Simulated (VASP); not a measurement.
# BaTiO3 (Pm-3m) in VASP: further runs

Runs on BaTiO3. Level: PBE. Tasks: single point.

Everything below comes from runs of VASP 6.6.1. Logs are shortened: lines on timing, memory, paths and dates and some standing lists are left out, and cuts for length are marked.

**1. The cell of the first run**

It takes space group Pm-3m (No. 221, cubic). The conventional cell has a = 4.019 Å, b = 4.019 Å, c = 4.019 Å, α = 90.00°, β = 90.00°, γ = 90.00°. Within 3.7 Å of Ba (site symmetry m-3m) lie 12 O at 2.84 Å and 8 Ti at 3.48 Å. O (site symmetry 4/mmm) has 2 Ti at 2.01 Å within 2.7 Å. Within 2.7 Å of Ti (site symmetry m-3m) lie 6 O at 2.01 Å.

**2. Single point, PBE**

INCAR

```
ALGO     = Normal         # electronic algorithm
EDIFF    = 1E-6           # SCF threshold, eV
ENCUT    = 600            # plane-wave cutoff, eV
GGA      = PE             # functional
GGA_COMPAT= F            
ISIF     = 2              # what is computed and relaxed
ISMEAR   = 0              # smearing method
LASPH    = T              # aspherical terms in the spheres
LCHARG   = F              # write CHGCAR
LREAL    = F              # projectors in reciprocal space
LWAVE    = F              # write WAVECAR
NBANDS   = 28             # bands
NELM     = 120            # most SCF steps
PREC     = Accurate       # precision mode
SIGMA    = 0.1            # smearing width, eV
```

KPOINTS

```
k-points
0
Gamma
  4 4 4
```

POSCAR

```
BaTiO3
1.0
    4.0194531582      0.0000000000      0.0000000000
    0.0000000000      4.0194531582      0.0000000000
    0.0000000000      0.0000000000      4.0194531582
Ba O Ti
1 3 1
Direct
    0.0000000000      0.0000000000      0.0000000000
    0.5000000000      0.5000000000      0.0000000000
    0.0000000000      0.5000000000      0.5000000000
    0.5000000000      0.0000000000      0.5000000000
    0.5000000000      0.5000000000      0.5000000000
```

Potentials or basis: VASP PAW PBE potentials, release 64 (Ba_sv, O, Ti_sv).

Launch:

```sh
$ cat potpaw_PBE.64/Ba_sv/POTCAR potpaw_PBE.64/O/POTCAR potpaw_PBE.64/Ti_sv/POTCAR > POTCAR
$ mpirun -np 1 vasp_std > vasp.out
```

OUTCAR:

```text
EDIFF = 1E-6
   ENCUT = 600
   GGA = PE
   ISIF = 2
   ISMEAR = 0
   LASPH = T
   LREAL = F
   NELM = 120
   PREC = Accurate

 ion  position               nearest neighbor table
   1  0.000  0.000  0.000-   2 2.84   3 2.84   4 2.84   3 2.84   4 2.84   2 2.84   3 2.84   3 2.84
                             2 2.84   4 2.84   4 2.84   2 2.84   5 3.48   5 3.48   5 3.48   5 3.48
   2  0.500  0.500  0.000-   5 2.01   5 2.01   1 2.84   1 2.84   1 2.84   1 2.84
   3  0.000  0.500  0.500-   5 2.01   5 2.01   1 2.84   1 2.84   1 2.84   1 2.84
   4  0.500  0.000  0.500-   5 2.01   5 2.01   1 2.84   1 2.84   1 2.84   1 2.84
   5  0.500  0.500  0.500-   2 2.01   3 2.01   4 2.01   2 2.01   4 2.01   3 2.01   1 3.48   1 3.48
                             1 3.48   1 3.48   1 3.48   1 3.48   1 3.48   1 3.48

  LATTYP: Found a simple cubic cell.
 ALAT       =     4.0194531582

  Lattice vectors:

 A1 = (   4.0194531582,   0.0000000000,   0.0000000000)
 A2 = (   0.0000000000,   4.0194531582,   0.0000000000)
 A3 = (   0.0000000000,   0.0000000000,   4.0194531582)

Analysis of symmetry for initial positions (statically):
=====================================================================
 Subroutine PRICEL returns:
 Original cell was already a primitive cell.

 Routine SETGRP: Setting up the symmetry group for a
 simple cubic supercell.

 Subroutine GETGRP returns: Found 48 space group operations
 (whereof 48 operations were pure point group operations)
 out of a pool of 48 trial point group operations.

The static configuration has the point symmetry O_h .

Analysis of symmetry for dynamics (positions and initial velocities):
=====================================================================
 Subroutine PRICEL returns:
 Original cell was already a primitive cell.

 Routine SETGRP: Setting up the symmetry group for a
 simple cubic supercell.

 Subroutine GETGRP returns: Found 48 space group operations
 (whereof 48 operations were pure point group operations)
 out of a pool of 48 trial point group operations.

The dynamic configuration has the point symmetry O_h .

 Subroutine INISYM returns: Found 48 space group operations
 (whereof 48 operations are pure point group operations),
 and found     1 'primitive' translations

[... 84 lines left out ...]
   NELM   =    120;   NELMIN=  2; NELMDL= -5     # of ELM steps
   EDIFF  = 0.1E-05   stopping-criterion for ELM
   LREAL  =      F    real-space projection
   EDIFFG = 0.1E-04   stopping-criterion for IOM
   NSW    =      0    number of steps for IOM
   IBRION =     -1    ionic relax: 0-MD 1-quasi-New 2-CG
   NFREE  =      0    steps in history (QN), initial steepest desc. (CG)
   ISIF   =      2    stress and relaxation
   ISYM   =      2    0-nonsym 1-usesym 2-fastsym
   POTIM  = 0.5000    time-step for ionic-motion
   TEBEG  =    0.0;   TEEND  =   0.0 temperature during run
   PSTRESS=    0.0 pullay stress
   NELECT =      40.0000    total number of electrons
   NUPDOWN=      -1.0000    fix difference up-down
   EMIN   =  10.00;   EMAX   =-10.00  energy-range for DOS
   EFERMI =   0.00;   METHOD = LEGACY
   ISMEAR =     0;   SIGMA  =   0.10  broadening in eV -4-tet -1-fermi 0-gaus
   EFERMI_NEDOS =   21; number of points for ismear=-14 and -15
   IALGO  =     38    algorithm
   IMIX   =      4    mixing-type and parameters
     AMIX     =   0.40;   BMIX     =  1.00
     AMIX_MAG =   1.60;   BMIX_MAG =  1.00
  volume/ion in A,a.u.               =      12.99        87.65
  Fermi-wavevector in a.u.,A,eV,Ry     =   1.392925  2.632247 26.398584  1.940241
  Thomas-Fermi vector in A             =   2.516621
   LORBIT       =      0    0 simple, 1 ext, 2 COOP (PROOUT), +10 PAW based schemes
   GGA     = PE    functional components
   LHFCALC =     F    Hartree Fock is set to
   AEXX    =    0.0000 exact exchange contribution
   IVDW    =     0    specifies the selected vdW correction
   LEPSILON=     F    determine dielectric tensor
   LRPA    =     F    only Hartree local field effects (RPA)
 non-spin polarized calculation
 Gauss-broadening in eV      SIGMA  =   0.10
  energy-cutoff  :      600.00
  volume of cell :       64.94
 maximum number of plane-waves:      2178
   NGX = 17   NGY = 17   NGZ = 17

 number of electron      40.0000005 magnetization

 Free energy of the ion-electron system (eV)
  ---------------------------------------------------
  ext. energy  EPLUGINS =         0.00000000
  ---------------------------------------------------
  free energy    TOTEN  =       -39.97155058 eV

  energy without entropy =      -39.97155058  energy(sigma->0) =      -39.97155058

 E-fermi :   4.1910     XC(G=0): -11.1932

 val. band max:        3.7398053983   @ k =   0.5000   0.5000   0.5000
 cond. band min:       5.4411291477   @ k =   0.0000   0.0000   0.0000
 fundamental gap:      1.7013237494
 Fermi energy:         4.1910095545

 k-point     1 :       0.0000    0.0000    0.0000
  band No.  band energies     occupation
      1     -52.9767      2.00000
      2     -29.1800      2.00000
      3     -29.1800      2.00000
      4     -29.1800      2.00000
      5     -21.1056      2.00000
      6     -13.1250      2.00000
[... 299 lines left out ...]
     27      11.2566      0.00000
     28      11.2566      0.00000

------------------------ aborting loop because EDIFF is reached ----------------------------------------

  FORCE on cell =-STRESS in cart. coord.  units (eV):
  Direction    XX          YY          ZZ          XY          YZ          ZX
  --------------------------------------------------------------------------------------
  -------------------------------------------------------------------------------------
  Total        0.6337820      0.6337820      0.6337820     -0.0000000      0.0000000      0.0000000
  in kB       15.6368598     15.6368598     15.6368598     -0.0000000      0.0000000      0.0000000
  external PRESSURE =      15.6368598 kB  Pullay stress =       0.0000000 kB

 VOLUME and BASIS-vectors are now :
 -----------------------------------------------------------------------------
  energy-cutoff  :      600.00
  volume of cell :       64.94
      direct lattice vectors                 reciprocal lattice vectors
     4.019453158  0.000000000  0.000000000     0.248790062  0.000000000  0.000000000
     0.000000000  4.019453158  0.000000000     0.000000000  0.248790062  0.000000000
     0.000000000  0.000000000  4.019453158     0.000000000  0.000000000  0.248790062

 POSITION                                       TOTAL-FORCE (eV/Angst)
 -----------------------------------------------------------------------------------
      0.00000      0.00000      0.00000         0.000000      0.000000      0.000000
      2.00973      2.00973      0.00000         0.000000      0.000000      0.000000
      0.00000      2.00973      2.00973         0.000000      0.000000      0.000000
      2.00973      0.00000      2.00973         0.000000      0.000000      0.000000
      2.00973      2.00973      2.00973         0.000000      0.000000      0.000000
 -----------------------------------------------------------------------------------
    total drift:                                0.000000     -0.000000     -0.000000

  FREE ENERGIE OF THE ION-ELECTRON SYSTEM (eV)
  ---------------------------------------------------
  free  energy   TOTEN  =       -39.9715505773 eV

  energy  without entropy=      -39.9715505773  energy(sigma->0) =      -39.97155058
```

Run time: 28 s. Hardware: 1 thread of Intel Xeon 8481C, shared host; peak memory 0.18 GiB.

What came out:

- Free energy: -39.9716 eV
- Pressure: 1.6 GPa
- Band gap on the k mesh: 1.70 eV (least direct gap 1.86 eV)

Caveat: spin-orbit coupling is left out, which moves the levels of the heavy elements. A k mesh can miss the band edges.

**3. Single point, PBE**

INCAR

```
SYSTEM = BaTiO3
ALGO = Normal
EDIFF = 1E-6
ENCUT = 600
GGA = PE
GGA_COMPAT = .FALSE.
ISIF = 2
ISMEAR = 0
LASPH = .TRUE.
LCHARG = .FALSE.
LREAL = .FALSE.
LWAVE = .FALSE.
NBANDS = 28
NELM = 120
PREC = Accurate
SIGMA = 0.02
```

KPOINTS

```
k-points
0
G
  8 8 8
  0 0 0
```

POSCAR is that of step 2.

Potentials or basis: VASP PAW PBE potentials, release 64 (Ba_sv, O, Ti_sv).

Launch:

```sh
$ cat potpaw_PBE.64/Ba_sv/POTCAR potpaw_PBE.64/O/POTCAR potpaw_PBE.64/Ti_sv/POTCAR > POTCAR
$ mpirun -np 1 vasp_std > vasp.out
```

It took 60 s on 1 thread of Intel Xeon 8481C, shared host; peak memory 0.23 GiB.

Results (log left out):

```yaml
Free_energy: -39.9885 eV
Pressure: 1.5 GPa
Band_gap_on_the_k_mesh: 1.72 eV (least direct gap 1.88 eV)
```

Levels at points of the mesh, in eV from the valence-band top:
```
           k point  band 18  band 19  band 20  band 21  band 22  band 23
(0.00, 0.00, 0.00)    -0.16    -0.16    -0.16     1.72     1.72     1.72
(0.50, 0.00, 0.00)    -1.81    -0.71    -0.71     1.87     3.42     3.42
(0.50, 0.50, 0.00)    -0.88    -0.88    -0.09     3.43     3.43     3.84
(0.50, 0.50, 0.50)     0.00     0.00     0.00     4.08     4.08     4.08
```

Caveat: spin-orbit coupling is left out, which moves the levels of the heavy elements. A k mesh can miss the band edges.
